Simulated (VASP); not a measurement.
# Mo (C2/m) in VASP: further runs

The runs below take Mo through single point, with PBE.

Everything below comes from runs of VASP 6.6.1. Logs are shortened: lines on timing, memory, paths and dates and some standing lists are left out, and cuts for length are marked.

**1. The cell of the first run**

Symmetry: C2/m, No. 12, monoclinic system. The conventional cell has a = 4.470 Å, b = 3.160 Å, c = 8.816 Å, α = 90.00°, β = 99.73°, γ = 90.00°. Mo (site symmetry m) has 7 Mo at 2.12 to 2.74 Å within 2.8 Å. Mo (site symmetry m) has 14 Mo at 2.74 to 3.16 Å within 3.6 Å.

**2. Single point, PBE (the part above a cut slid along it)**

File INCAR:

```
ALGO = Fast
EDIFF = 1E-6
ENCUT = 520
GGA = PE
ISIF = 2
ISMEAR = 0
LASPH = T
LCHARG = F
LREAL = F
LWAVE = F
NBANDS = 36
NELM = 60
PREC = Accurate
SIGMA = 0.15
```

File KPOINTS:

```
k-points
0
Gamma
  17 17 5
```

File POSCAR:

```
Mo
1.0
   -1.5802339368      1.5802339368     -1.5802339368
   -1.5802339368     -1.5802339368      1.5802339368
    0.0000000000      7.1976483431      5.0906697607
Mo
4
Direct
   -0.3000583553      0.3000583553      0.9001750658
    0.4571345207      0.5428654793      0.1285964380
   -0.1285964380      0.1285964380      0.3857893139
    0.2856726034      0.7143273966      0.6429821899
```

Potentials or basis: VASP PAW PBE potentials, release 64 (Mo_sv).

The run is started by

```
$ cat potpaw_PBE.64/Mo_sv/POTCAR > POTCAR
$ mpirun -np 1 vasp_std > vasp.out
```

OUTCAR:

```text
EDIFF = 1E-6
   ENCUT = 520
   GGA = PE
   ISIF = 2
   ISMEAR = 0
   LASPH = T
   LREAL = F
   NELM = 60
   PREC = Accurate

 ion  position               nearest neighbor table
   1  0.700  0.300  0.900-   2 2.12   4 2.74   4 2.74   2 2.94   2 2.94   4 3.16   4 3.16
   2  0.457  0.543  0.129-   1 2.12   3 2.74   3 2.74   1 2.94   1 2.94   3 3.16   3 3.16
   3  0.871  0.129  0.386-   2 2.74   2 2.74   4 2.74   4 2.74   2 3.16   2 3.16   4 3.16   4 3.16

   4  0.286  0.714  0.643-   1 2.74   1 2.74   3 2.74   3 2.74   1 3.16   1 3.16   3 3.16   3 3.16

  LATTYP: Found a base centered monoclinic cell.
 ALAT       =     4.4695765303
 B/A-ratio  =     0.7071067812
 C/A-ratio  =     1.9724362724
 COS(beta)  =    -0.1689957430

  Lattice vectors:

 A1 = (  -1.5802339368,  -1.5802339368,   1.5802339368)
 A2 = (   1.5802339368,  -1.5802339368,   1.5802339368)
 A3 = (   0.0000000000,   7.1976483431,   5.0906697607)

Analysis of symmetry for initial positions (statically):
=====================================================================
 Subroutine PRICEL returns:
 Original cell was already a primitive cell.

 Routine SETGRP: Setting up the symmetry group for a
 base centered monoclinic supercell.

 Subroutine GETGRP returns: Found  4 space group operations
 (whereof  2 operations were pure point group operations)
 out of a pool of  4 trial point group operations.

The static configuration has the point symmetry C_1h.
 The point group associated with its full space group is C_2h.

Analysis of symmetry for dynamics (positions and initial velocities):
=====================================================================
 Subroutine PRICEL returns:
 Original cell was already a primitive cell.

 Routine SETGRP: Setting up the symmetry group for a
 base centered monoclinic supercell.

 Subroutine GETGRP returns: Found  4 space group operations
 (whereof  2 operations were pure point group operations)
 out of a pool of  4 trial point group operations.

The dynamic configuration has the point symmetry C_1h.
 The point group associated with its full space group is C_2h.

 Subroutine INISYM returns: Found  4 space group operations
 (whereof  2 operations are pure point group operations),
 and found     1 'primitive' translations

----------------------------------------------------------------------------------------

                                     Primitive cell

  volume of cell :      61.3713

  direct lattice vectors                    reciprocal lattice vectors
    -1.580233937  1.580233937 -1.580233937    -0.316408848  0.131078390 -0.185330458
    -1.580233937 -1.580233937  1.580233937    -0.316408848 -0.131078390  0.185330458
     0.000000000  7.197648343  5.090669761     0.000000000  0.081378102  0.081378102

  length of vectors
     2.737045466  2.737045466  8.815954871     0.389414281  0.389414281  0.115086015

  position of ions in fractional coordinates (direct lattice)
     0.699941645  0.300058355  0.900175066
     0.457134521  0.542865479  0.128596438
     0.871403562  0.128596438  0.385789314
     0.285672603  0.714327397  0.642982190

  ion indices of the primitive-cell ions
   primitive index   ion index
                 1           1
                 2           2
                 3           3
                 4           4

----------------------------------------------------------------------------------------

 KPOINTS: k-points

Automatic generation of k-mesh.
 Grid dimensions read from file:
 generate k-points for:   17   17    5

 Generating k-lattice:

  Cartesian coordinates                     Fractional coordinates (reciprocal lattice)
    -0.018612285  0.007710494 -0.010901792     0.058823529  0.000000000  0.000000000
    -0.018612285 -0.007710494  0.010901792     0.000000000  0.058823529 -0.000000000
     0.000000000  0.016275620  0.016275620     0.000000000  0.000000000  0.200000000

  Length of vectors
     0.022906722  0.022906722  0.023017203

  Shift w.r.t. Gamma in fractional coordinates (k-lattice)
     0.000000000  0.000000000  0.000000000

 Subroutine IBZKPT returns following result:
 ===========================================

 Found    387 irreducible k-points:

 Following reciprocal coordinates:
            Coordinates               Weight
  0.000000  0.000000  0.000000      1.000000
  0.058824  0.000000 -0.000000      4.000000
  0.117647 -0.000000 -0.000000      4.000000
  0.176471  0.000000 -0.000000      4.000000
  0.235294 -0.000000 -0.000000      4.000000
  0.294118 -0.000000 -0.000000      4.000000
[... 16 lines left out ...]
 -0.176471  0.058824  0.000000      4.000000
 -0.117647  0.058824  0.000000      4.000000
 [... further k-points ...]
   k-points           NKPTS =    387   k-points in BZ     NKDIM =    387   number of bands    NBANDS=     36
   number of dos      NEDOS =    301   number of ions     NIONS =      4
   total plane-waves  NPLWV =  28000
   dimension x,y,z NGX =    20 NGY =   20 NGZ =   70
   dimension x,y,z NGXF=    40 NGYF=   40 NGZF=  140
   ions per type =               4
   NGX,Y,Z   is equivalent  to a cutoff of  12.15, 12.15, 13.20 a.u.
   NGXF,Y,Z  is equivalent  to a cutoff of  24.30, 24.30, 26.40 a.u.
 SYSTEM =  unknown system
   PREC   = accura    normal or accurate (medium, high low for compatibility)
   ISTART =      0    job   : 0-new  1-cont  2-samecut
   ICHARG =      2    charge: 1-file 2-atom 10-const
   ISPIN  =      1    spin polarized calculation?
   LNONCOLLINEAR =      F non collinear calculations
   LSORBIT =      F    spin-orbit coupling
   LASPH  =      T    aspherical Exc in radial PAW
   ENCUT  =  520.0 eV  38.22 Ry    6.18 a.u.   5.09  5.09 16.39*2*pi/ulx,y,z
   NELM   =     60;   NELMIN=  2; NELMDL= -5     # of ELM steps
   EDIFF  = 0.1E-05   stopping-criterion for ELM
   LREAL  =      F    real-space projection
   EDIFFG = 0.1E-04   stopping-criterion for IOM
   NSW    =      0    number of steps for IOM
   IBRION =     -1    ionic relax: 0-MD 1-quasi-New 2-CG
   NFREE  =      0    steps in history (QN), initial steepest desc. (CG)
   ISIF   =      2    stress and relaxation
   ISYM   =      2    0-nonsym 1-usesym 2-fastsym
   POTIM  = 0.5000    time-step for ionic-motion
   TEBEG  =    0.0;   TEEND  =   0.0 temperature during run
   PSTRESS=    0.0 pullay stress
   NELECT =      56.0000    total number of electrons
   NUPDOWN=      -1.0000    fix difference up-down
   EMIN   =  10.00;   EMAX   =-10.00  energy-range for DOS
   EFERMI =   0.00;   METHOD = LEGACY
   ISMEAR =     0;   SIGMA  =   0.15  broadening in eV -4-tet -1-fermi 0-gaus
   EFERMI_NEDOS =   21; number of points for ismear=-14 and -15
   IALGO  =     68    algorithm
   IMIX   =      4    mixing-type and parameters
     AMIX     =   0.40;   BMIX     =  1.00
     AMIX_MAG =   1.60;   BMIX_MAG =  1.00
  volume/ion in A,a.u.               =      15.34       103.54
  Fermi-wavevector in a.u.,A,eV,Ry     =   1.587873  3.000645 34.304923  2.521341
  Thomas-Fermi vector in A             =   2.686964
   LORBIT       =      0    0 simple, 1 ext, 2 COOP (PROOUT), +10 PAW based schemes
   GGA     = PE    functional components
   LHFCALC =     F    Hartree Fock is set to
   AEXX    =    0.0000 exact exchange contribution
   IVDW    =     0    specifies the selected vdW correction
   LEPSILON=     F    determine dielectric tensor
   LRPA    =     F    only Hartree local field effects (RPA)
 non-spin polarized calculation
 RMM-DIIS sequential band-by-band and
 Gauss-broadening in eV      SIGMA  =   0.15
  energy-cutoff  :      520.00
  volume of cell :       61.37
 maximum number of plane-waves:      1684
   NGX = 11   NGY = 11   NGZ = 33

 number of electron      56.0000002 magnetization

 Free energy of the ion-electron system (eV)
  ---------------------------------------------------
  ext. energy  EPLUGINS =         0.00000000
  ---------------------------------------------------
  free energy    TOTEN  =       -41.93175768 eV

  energy without entropy =      -41.89152075  energy(sigma->0) =      -41.91163922

 E-fermi :  12.9186     XC(G=0): -13.4426

 val. band max:       12.9168791927   @ k =   0.2941   0.4706   0.2000
 cond. band min:      12.9188325754   @ k =   0.2941   0.4118   0.4000
 fundamental gap:      0.0019533827
 Fermi energy:        12.9185593447

 k-point     1 :       0.0000    0.0000    0.0000
  band No.  band energies     occupation
      1     -48.5764      2.00000
      2     -48.2690      2.00000
      3     -48.1658      2.00000
      4     -47.7745      2.00000
      5     -24.1071      2.00000
      6     -22.6084      2.00000
[... 28 lines left out ...]
     35      14.9299      0.00000
     36      15.2915      0.00000

 k-point     2 :       0.0588    0.0000   -0.0000
  band No.  band energies     occupation
      1     -48.5709      2.00000
      2     -48.2642      2.00000
      3     -48.1620      2.00000
      4     -47.7713      2.00000
      5     -24.1011      2.00000
      6     -22.6102      2.00000
[... 28 lines left out ...]
     35      14.6536      0.00000
     36      15.1172      0.00000

 k-point     3 :       0.1176   -0.0000   -0.0000
  band No.  band energies     occupation
      1     -48.5550      2.00000
      2     -48.2505      2.00000
      3     -48.1513      2.00000
      4     -47.7621      2.00000
      5     -24.0846      2.00000
      6     -22.6164      2.00000
[... 28 lines left out ...]
     35      14.6401      0.00000
     36      15.1772      0.00000
[... 742 lines left out ...]
 k-point    23 :      -0.1765    0.0588    0.0000
  band No.  band energies     occupation
      1     -48.5306      2.00000
      2     -48.2315      2.00000
      3     -48.1316      2.00000
      4     -47.7468      2.00000
      5     -24.0654      2.00000
      6     -22.6140      2.00000
[... 28 lines left out ...]
     35      14.8024      0.00000
     36      15.4058      0.00000

 k-point    24 :      -0.1176    0.0588    0.0000
  band No.  band energies     occupation
      1     -48.5533      2.00000
      2     -48.2507      2.00000
      3     -48.1476      2.00000
      4     -47.7603      2.00000
      5     -24.0860      2.00000
      6     -22.6077      2.00000
[... 28 lines left out ...]
     35      14.8465      0.00000
     36      15.5591      0.00000

 [... further k-points ...]
[... 5 lines left out ...]
  --------------------------------------------------------------------------------------
  -------------------------------------------------------------------------------------
  Total        2.6569016      5.8151931     14.7449830      0.0000000      4.5730270      0.0000000
  in kB       69.3618774    151.8131931    384.9369922      0.0000000    119.3848280      0.0000000
  external PRESSURE =     202.0373542 kB  Pullay stress =       0.0000000 kB

 VOLUME and BASIS-vectors are now :
 -----------------------------------------------------------------------------
  energy-cutoff  :      520.00
  volume of cell :       61.37
      direct lattice vectors                 reciprocal lattice vectors
    -1.580233937  1.580233937 -1.580233937    -0.316408848  0.131078390 -0.185330458
    -1.580233937 -1.580233937  1.580233937    -0.316408848 -0.131078390  0.185330458
     0.000000000  7.197648343  5.090669761     0.000000000  0.081378102  0.081378102

 POSITION                                       TOTAL-FORCE (eV/Angst)
 -----------------------------------------------------------------------------------
     -1.58023      7.11105      3.95058         0.000000     -2.786366     -5.466356
     -1.58023      0.79012      0.79012         0.000000      2.786366      5.466356
     -1.58023      3.95058      0.79012         0.000000      0.410817      0.604196
     -1.58023      3.95058      3.95058         0.000000     -0.410817     -0.604196
 -----------------------------------------------------------------------------------
    total drift:                                0.000000      0.000014     -0.000022

  FREE ENERGIE OF THE ION-ELECTRON SYSTEM (eV)
  ---------------------------------------------------
  free  energy   TOTEN  =       -41.9317576838 eV

  energy  without entropy=      -41.8915207507  energy(sigma->0) =      -41.91163922
```

Wall time 6.3 min (1 thread of Intel Xeon 6975P-C (Granite Rapids), shared host); peak memory 0.63 GiB.

Results:

* Free energy: -41.9318 eV
* Pressure: 20.2 GPa
* Largest force: 6.136 eV/Å
* Band gap on the k mesh: zero (bands 28 and 29 overlap by 2.42 eV)

Forces on the atoms (eV/Å):
```
Mo   0.000 -2.786 -5.466
Mo   0.000  2.786  5.466
Mo   0.000  0.411  0.604
Mo   0.000 -0.411 -0.604
```

Stress tensor (GPa, compression positive):
```
 6.94  0.00  0.00
 0.00 15.18 11.94
 0.00 11.94 38.49
```

Levels at points of the mesh, in eV from the Fermi level:
```tsv
k point	band 24	band 25	band 26	band 27	band 28	band 29	band 30	band 31	band 32	band 33
(0.00, 0.00, 0.00)	-2.08	-1.89	-1.79	-1.34	-0.64	-0.11	1.04	1.09	1.21	1.53
```

Caveat: the cell differs from its parent crystal (the part above a cut slid along it); the stress differs along the axes, from 7 to 38 GPa; forces of over 1 eV/Å act on the atoms, so gaps and moduli don't describe the material at rest.

**3. Single point, PBE (the part above a cut slid along it)**

File INCAR:

```
  PREC = Accurate
  ENCUT = 520
  EDIFF = 1E-6
  ISMEAR = 0
  SIGMA = 0.15
  LREAL = False
  LASPH = True
  NELM = 80
  ALGO = Fast
  ISIF = 2
  LWAVE = False
  LCHARG = False
  GGA = PE
  NBANDS = 36
```

File KPOINTS:

```
regular mesh
0
Gamma
  17 17 5
```

File POSCAR:

```
Mo
1.0
   -1.5802339368      1.5802339368     -1.5802339368
   -1.5802339368     -1.5802339368      1.5802339368
    0.0000000000      6.6709036975      5.6174144063
Mo
4
Direct
   -0.1500291776      0.1500291776      0.9001750658
    0.4785672603      0.5214327397      0.1285964380
   -0.0642982190      0.0642982190      0.3857893139
    0.3928363017      0.6071636983      0.6429821899
```

Potentials or basis: VASP PAW PBE potentials, release 64 (Mo_sv).

The run is started by

```
$ cat potpaw_PBE.64/Mo_sv/POTCAR > POTCAR
$ mpirun -np 1 vasp_std > vasp.out
```

Wall time 6.2 min (1 thread of Intel Xeon 6975P-C (Granite Rapids), shared host); peak memory 0.62 GiB.

It converged, with:

```
Free energy            : -42.6516 eV
Pressure               : 12.7 GPa
Largest force          : 3.380 eV/Å
Band gap on the k mesh : zero (bands 28 and 29 overlap by 2.34 eV)
```

Forces in eV/Å, atoms in the order of the input:
```
Mo   0.000 -1.702 -2.920
Mo   0.000  1.702  2.920
Mo   0.000  0.296  0.254
Mo   0.000 -0.296 -0.254
```

Stress tensor (GPa, compression positive):
```
 8.34  0.00  0.00
 0.00 11.17  4.32
 0.00  4.32 18.52
```

Levels at points of the mesh, in eV from the Fermi level:
| k point | band 24 | band 25 | band 26 | band 27 | band 28 | band 29 | band 30 | band 31 | band 32 | band 33 |
| --- | --- | --- | --- | --- | --- | --- | --- | --- | --- | --- |
| (0.00, 0.00, 0.00) | -1.62 | -1.57 | -1.22 | -0.62 | -0.54 | 0.26 | 0.70 | 1.22 | 1.61 | 1.68 |

Caveat: the cell differs from its parent crystal (the part above a cut slid along it); the stress differs along the axes, from 8 to 19 GPa; forces of over 1 eV/Å act on the atoms, so gaps and moduli don't describe the material at rest.
